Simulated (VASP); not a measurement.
# Na2Be2InSb2Te (P1) in VASP: a series of runs

Runs on Na2Be2InSb2Te. Level: LDA. Tasks: single point.

Program: VASP 6.6.1. These are calculated values, not measurements. Logs are shortened: lines on timing, memory, paths and dates and some standing lists are left out, and cuts for length are marked.

### 1 The cell of the first run

The typed cell holds 8 atoms: a = 4.210 Å, b = 4.222 Å, c = 12.997 Å, α = 90.15°, β = 89.92°, γ = 119.93°.

### 2 Single point, LDA

File INCAR:

```
PREC = Accurate
ENCUT = 520
EDIFF = 1E-6
ISMEAR = 1
SIGMA = 0.15
LREAL = False
LASPH = True
NELM = 120
ALGO = Normal
ISIF = 2
LWAVE = False
LCHARG = True
GGA = CA
LELF = True
LVHAR = True
NBANDS = 34
GGA_COMPAT = False
```

File KPOINTS:

```
regular mesh
0
Gamma
  4 4 1
```

File POSCAR:

```
Na2Be2InSb2Te
1.0
    4.2104550000     -0.0008400000      0.0029410000
   -2.1059550000      3.6592000000     -0.0055060000
    0.0090850000     -0.0143890000     12.9973830000
Sb Be Na In Te
2 2 2 1 1
Direct
    0.6023515458      0.1181032059      0.2657082399
    0.9374702597      0.7682098042      0.5718146232
    0.6157958261      0.0662747589      0.5302195721
    0.9509903015      0.8168914573      0.2616157377
    0.1883293637      0.4998362693      0.0933824311
    0.2344388005      0.5120091438      0.4420689640
    0.5817833612      0.2236200722      0.8990805478
    0.2580371762      0.6329622375      0.7676467026
```

Potentials or basis: VASP PAW LDA potentials, release 64 (Sb, Be, Na_pv, In_d, Te).

The run is started by

```
cat potpaw_LDA.64/Sb/POTCAR potpaw_LDA.64/Be/POTCAR potpaw_LDA.64/Na_pv/POTCAR potpaw_LDA.64/In_d/POTCAR potpaw_LDA.64/Te/POTCAR > POTCAR
mpirun -np 1 vasp_std > vasp.out
```

OUTCAR:

```text
PREC = Accurate
   ENCUT = 520
   EDIFF = 1E-6
   ISMEAR = 1
   LREAL = False
   LASPH = True
   NELM = 120
   ISIF = 2
   GGA = CA

 ion  position               nearest neighbor table
   1  0.602  0.118  0.266-   4 2.37   4 2.38   4 2.56   5 3.12   6 3.20   5 3.21   6 3.27
   2  0.937  0.768  0.572-   3 2.33   3 2.54   3 2.63   6 2.63   8 3.07   6 3.10   6 3.22   8 3.65

   3  0.616  0.066  0.530-   2 2.33   6 2.37   2 2.54   2 2.63
   4  0.951  0.817  0.262-   1 2.37   1 2.38   1 2.56
   5  0.188  0.500  0.093-   1 3.12   1 3.21   7 3.36
   6  0.234  0.512  0.442-   3 2.37   2 2.63   2 3.10   1 3.20   2 3.22   1 3.27
   7  0.582  0.224  0.899-   8 2.75   8 3.02   8 3.18   5 3.36
   8  0.258  0.633  0.768-   7 2.75   7 3.02   2 3.07   7 3.18   2 3.65

  LATTYP: Found a triclinic cell.
 ALAT       =     4.2204886825
 B/A-ratio  =     0.9976228887
 C/A-ratio  =     3.5307831879
 COS(alpha) =     0.0010231105
 COS(beta)  =     0.4245420608
 COS(gamma) =     0.4984654518

  Lattice vectors:

 A1 = (  -2.1045000000,  -3.6583600000,   0.0025650000)
 A2 = (  -4.2104550000,   0.0008400000,  -0.0029410000)
 A3 = (  -0.0076300000,  -7.3031710000, -12.9893120000)

Analysis of symmetry for initial positions (statically):
=====================================================================
 Subroutine PRICEL returns:
 Original cell was already a primitive cell.

 Routine SETGRP: Setting up the symmetry group for a
 triclinic supercell.

 Subroutine GETGRP returns: Found  1 space group operations
 (whereof  1 operations were pure point group operations)
 out of a pool of  2 trial point group operations.

The static configuration has the point symmetry C_1 .

Analysis of symmetry for dynamics (positions and initial velocities):
=====================================================================
 Subroutine PRICEL returns:
 Original cell was already a primitive cell.

 Routine SETGRP: Setting up the symmetry group for a
 triclinic supercell.

 Subroutine GETGRP returns: Found  1 space group operations
 (whereof  1 operations were pure point group operations)
[... 97 lines left out ...]
   ENCUT  =  520.0 eV  38.22 Ry    6.18 a.u.   7.83  7.85 24.17*2*pi/ulx,y,z
   NELM   =    120;   NELMIN=  2; NELMDL= -5     # of ELM steps
   EDIFF  = 0.1E-05   stopping-criterion for ELM
   LREAL  =      F    real-space projection
   EDIFFG = 0.1E-04   stopping-criterion for IOM
   NSW    =      0    number of steps for IOM
   IBRION =     -1    ionic relax: 0-MD 1-quasi-New 2-CG
   NFREE  =      0    steps in history (QN), initial steepest desc. (CG)
   ISIF   =      2    stress and relaxation
   ISYM   =      2    0-nonsym 1-usesym 2-fastsym
   POTIM  = 0.5000    time-step for ionic-motion
   TEBEG  =    0.0;   TEEND  =   0.0 temperature during run
   PSTRESS=    0.0 pullay stress
   NELECT =      47.0000    total number of electrons
   NUPDOWN=      -1.0000    fix difference up-down
   EMIN   =  10.00;   EMAX   =-10.00  energy-range for DOS
   EFERMI =   0.00;   METHOD = LEGACY
   ISMEAR =     1;   SIGMA  =   0.15  broadening in eV -4-tet -1-fermi 0-gaus
   EFERMI_NEDOS =   21; number of points for ismear=-14 and -15
   IALGO  =     38    algorithm
   IMIX   =      4    mixing-type and parameters
     AMIX     =   0.40;   BMIX     =  1.00
     AMIX_MAG =   1.60;   BMIX_MAG =  1.00
  volume/ion in A,a.u.               =      25.03       168.90
  Fermi-wavevector in a.u.,A,eV,Ry     =   1.009874  1.908386 13.875847  1.019846
  Thomas-Fermi vector in A             =   2.142829
   LORBIT       =      0    0 simple, 1 ext, 2 COOP (PROOUT), +10 PAW based schemes
   GGA     = CA    functional components
   LHFCALC =     F    Hartree Fock is set to
   AEXX    =    0.0000 exact exchange contribution
   IVDW    =     0    specifies the selected vdW correction
   LEPSILON=     F    determine dielectric tensor
   LRPA    =     F    only Hartree local field effects (RPA)
 non-spin polarized calculation
 Methfessel and Paxton  Order N= 1 SIGMA  =   0.15
  energy-cutoff  :      520.00
  volume of cell :      200.23
 maximum number of plane-waves:      5418
   NGX = 15   NGY = 15   NGZ = 49

 number of electron      47.0000015 magnetization

 Free energy of the ion-electron system (eV)
  ---------------------------------------------------
  ext. energy  EPLUGINS =         0.00000000
  ---------------------------------------------------
  free energy    TOTEN  =       -27.00538256 eV

  energy without entropy =      -26.98612698  energy(sigma->0) =      -26.99896403

 E-fermi :   4.4080     XC(G=0):  -9.0235

 val. band max:        4.4068484830   @ k =   0.2500   0.2500   0.0000
 cond. band min:       4.4164975002   @ k =   0.5000   0.2500  -0.0000
 fundamental gap:      0.0096490172
 Fermi energy:         4.4080143324

 k-point     1 :       0.0000    0.0000    0.0000
  band No.  band energies     occupation
      1     -20.2170      2.00000
      2     -20.2123      2.00000
      3     -20.2076      2.00000
      4     -19.8295      2.00000
      5     -19.7979      2.00000
      6     -19.7612      2.00000
[... 359 lines left out ...]
     33      10.0202      0.00000
     34      10.1738      0.00000

------------------------ aborting loop because EDIFF is reached ----------------------------------------

  FORCE on cell =-STRESS in cart. coord.  units (eV):
  Direction    XX          YY          ZZ          XY          YZ          ZX
  --------------------------------------------------------------------------------------
  -------------------------------------------------------------------------------------
  Total       -0.0768124     -0.4042233      0.8204294     -0.0661519      2.5401723     -1.6854484
  in kB       -0.6146407     -3.2345321      6.5649485     -0.5293369     20.3260632    -13.4866959
  external PRESSURE =       0.9052585 kB  Pullay stress =       0.0000000 kB

 VOLUME and BASIS-vectors are now :
 -----------------------------------------------------------------------------
  energy-cutoff  :      520.00
  volume of cell :      200.23
      direct lattice vectors                 reciprocal lattice vectors
     4.210455000 -0.000840000  0.002941000     0.237531306  0.136704788 -0.000014690
    -2.105955000  3.659200000 -0.005506000     0.000054316  0.273315493  0.000302541
     0.009085000 -0.014389000 12.997383000    -0.000053725  0.000084850  0.076938697

 POSITION                                       TOTAL-FORCE (eV/Angst)
 -----------------------------------------------------------------------------------
      2.28987      0.42783      3.45463        -0.047628      0.793625      0.223153
      2.33456      2.80202      7.43062         0.002613     -0.369340      0.448340
      2.45803      0.23437      6.89291        -0.987675      1.416311      0.923238
      2.28614      2.98461      3.39862        -0.145624     -0.658398      0.210144
     -0.25883      1.82750      1.21153         0.208530     -0.031910     -0.280525
     -0.08716      1.86699      5.74361         1.074690     -1.241690     -1.666718
      1.98681      0.80485     11.68617        -0.110042      0.696274      0.094664
     -0.23956      2.30487      9.97467         0.005135     -0.604871      0.047705
 -----------------------------------------------------------------------------------
    total drift:                               -0.000511      0.000888     -0.001280

  FREE ENERGIE OF THE ION-ELECTRON SYSTEM (eV)
  ---------------------------------------------------
  free  energy   TOTEN  =       -27.0053825553 eV

  energy  without entropy=      -26.9861269765  energy(sigma->0) =      -26.99896403
```

OSZICAR:

```text
N       E                     dE             d eps       ncg     rms          rms(c)
DAV:   1     0.378883864366E+03    0.37888E+03   -0.19952E+04   680   0.131E+03
DAV:   2     0.943809799566E+01   -0.36945E+03   -0.35303E+03   748   0.338E+02
DAV:   3    -0.262224727887E+02   -0.35661E+02   -0.34408E+02   844   0.119E+02
DAV:   4    -0.277873505102E+02   -0.15649E+01   -0.15520E+01   816   0.249E+01
DAV:   5    -0.278595945945E+02   -0.72244E-01   -0.72199E-01  1032   0.546E+00    0.762E+00
DAV:   6    -0.271658252060E+02    0.69377E+00   -0.80351E-01   860   0.572E+00    0.453E+00
DAV:   7    -0.270104162110E+02    0.15541E+00   -0.68606E-01   920   0.294E+00    0.145E+00
DAV:   8    -0.270065702413E+02    0.38460E-02   -0.73742E-02   848   0.124E+00    0.726E-01
DAV:   9    -0.270062062917E+02    0.36395E-03   -0.81945E-03   816   0.413E-01    0.323E-01
DAV:  10    -0.270054399264E+02    0.76637E-03   -0.36923E-03   826   0.272E-01    0.123E-01
DAV:  11    -0.270053819708E+02    0.57956E-04   -0.65432E-04   832   0.116E-01    0.450E-02
DAV:  12    -0.270053861839E+02   -0.42131E-05   -0.74830E-05   956   0.365E-02    0.333E-02
DAV:  13    -0.270053850751E+02    0.11088E-05   -0.40538E-06   800   0.101E-02    0.201E-02
DAV:  14    -0.270053825774E+02    0.24977E-05   -0.91649E-06   752   0.111E-02    0.503E-03
DAV:  15    -0.270053825553E+02    0.22131E-07   -0.11014E-06   470   0.523E-03
   1 F= -.27005383E+02 E0= -.26998964E+02  d E =-.192556E-01
```

stdout:

```text
POSCAR found type information on POSCAR SbBeNaInTe
 POSCAR found :  5 types and       8 ions
 scaLAPACK will be used
 LDA part: xc-table for (Slater(with rela. corr.)+CA(PZ))
 , standard interpolation
 POSCAR, INCAR and KPOINTS ok, starting setup
 FFT: planning ... GRIDC
 FFT: planning ... GRID_SOFT
 FFT: planning ... GRID
 WAVECAR not read
 entering main loop
```

It took 87 s on 1 thread of Intel Xeon (Emerald Rapids), shared host; peak memory 0.29 GiB.

What came out:

```
Free energy            : -27.0054 eV
Pressure               : 0.1 GPa
Largest force          : 2.340 eV/Å
Band gap on the k mesh : zero (an odd number of electrons rules out a gap without spin polarisation)
```

Forces in eV/Å, atoms in the order of the input:
```
Sb  -0.048  0.794  0.223
Sb   0.003 -0.369  0.448
Be  -0.988  1.416  0.923
Be  -0.146 -0.658  0.210
Na   0.209 -0.032 -0.281
Na   1.075 -1.242 -1.667
In  -0.110  0.696  0.095
Te   0.005 -0.605  0.048
```

Stress tensor (GPa, compression positive):
```
-0.06 -0.05 -1.35
-0.05 -0.32  2.03
-1.35  2.03  0.66
```

Levels at points of the mesh, in eV from the Fermi level:
| k point | band 21 | band 22 | band 23 | band 24 | band 25 | band 26 |
| --- | --- | --- | --- | --- | --- | --- |
| (0.00, 0.00, 0.00) | -0.56 | -0.45 | -0.08 | 0.06 | 1.96 | 2.33 |
| (0.50, 0.00, 0.00) | -1.91 | -1.63 | -1.45 | -0.02 | 0.80 | 1.45 |
| (0.00, 0.50, 0.00) | -2.12 | -1.68 | -1.32 | -0.15 | 0.77 | 1.38 |
| (0.50, 0.50, 0.00) | -1.97 | -1.31 | -1.25 | -0.20 | 0.43 | 1.51 |

Caveat: the k points lie up to 0.48 Å⁻¹ apart, too coarse for converged energies and pressures of a metal; spin-orbit coupling is left out, which moves the levels of the heavy elements; forces of over 1 eV/Å act on the atoms, so gaps and moduli don't describe the material at rest.

### 3 Single point, LDA

This run uses another cell than the first one, of 24.40 Å³/atom.

File INCAR:

```
SYSTEM = Na2Be2InSb2Te
PREC = Accurate ; ENCUT = 520
EDIFF = 1E-6 ; ISMEAR = 1
SIGMA = 0.15 ; LREAL = .FALSE.
LASPH = .TRUE. ; NELM = 120
ALGO = Normal ; ISIF = 2
LWAVE = .FALSE. ; LCHARG = .FALSE.
GGA = CA ; NBANDS = 34
GGA_COMPAT = .FALSE.
```

File KPOINTS:

```
Automatic mesh
0
G
  4 4 1
  0 0 0
```

File POSCAR:

```
Na2Be2InSb2Te
1.0
    4.1748850000     -0.0008330000      0.0029160000
   -2.0881630000      3.6282860000     -0.0054600000
    0.0090080000     -0.0142680000     12.8875790000
Sb Be Na In Te
2 2 2 1 1
Direct
    0.6154760073      0.1295184863      0.2654484945
    0.9419197785      0.7529091380      0.5630828138
    0.6088103235      0.0649850362      0.5459880810
    0.9822482435      0.9033004111      0.2585521908
    0.1515161974      0.5143120431      0.1057592215
    0.2139190220      0.4839781533      0.4279480834
    0.5851320736      0.2086292744      0.9008452923
    0.2730407086      0.6542417076      0.7723987549
```

Potentials or basis: VASP PAW LDA potentials, release 64 (Sb, Be, Na_pv, In_d, Te).

The run is started by

```
cat potpaw_LDA.64/Sb/POTCAR potpaw_LDA.64/Be/POTCAR potpaw_LDA.64/Na_pv/POTCAR potpaw_LDA.64/In_d/POTCAR potpaw_LDA.64/Te/POTCAR > POTCAR
mpirun -np 1 vasp_std > vasp.out
```

Wall time 89 s (1 thread of Intel Xeon 8481C, shared host); peak memory 0.29 GiB.

It converged, with:

* Free energy: -26.7225 eV
* Pressure: 2.5 GPa
* Largest force: 2.237 eV/Å
* Band gap on the k mesh: zero (an odd number of electrons rules out a gap without spin polarisation)

Forces on the atoms (eV/Å):
```
Sb  -1.657  1.490  0.195
Sb  -0.524 -0.170  0.745
Be  -0.503  0.737  0.658
Be   1.148 -1.635  0.271
Na   0.410  0.100 -0.834
Na   1.191 -0.630 -1.065
In  -0.100  1.573  0.843
Te   0.036 -1.465 -0.811
```

Stress tensor (GPa, compression positive):
```
 2.47 -0.40 -1.88
-0.40  1.47  3.13
-1.88  3.13  3.50
```

Levels at points of the mesh, in eV from the Fermi level:
```tsv
k point	band 20	band 21	band 22	band 23	band 24	band 25	band 26	band 27
(0.00, 0.00, 0.00)	-1.04	-0.53	-0.31	0.00	0.11	1.71	2.15	2.34
(0.50, 0.00, 0.00)	-2.24	-2.01	-1.79	-1.44	-0.14	0.66	1.16	1.44
(0.00, 0.50, 0.00)	-2.34	-2.21	-1.68	-1.40	-0.23	0.97	1.02	1.85
(0.50, 0.50, 0.00)	-2.15	-2.03	-1.46	-1.09	-0.36	0.28	1.30	1.55
```

Caveat: the k points lie up to 0.49 Å⁻¹ apart, too coarse for converged energies and pressures of a metal; spin-orbit coupling is left out, which moves the levels of the heavy elements; forces of over 1 eV/Å act on the atoms, so gaps and moduli don't describe the material at rest.
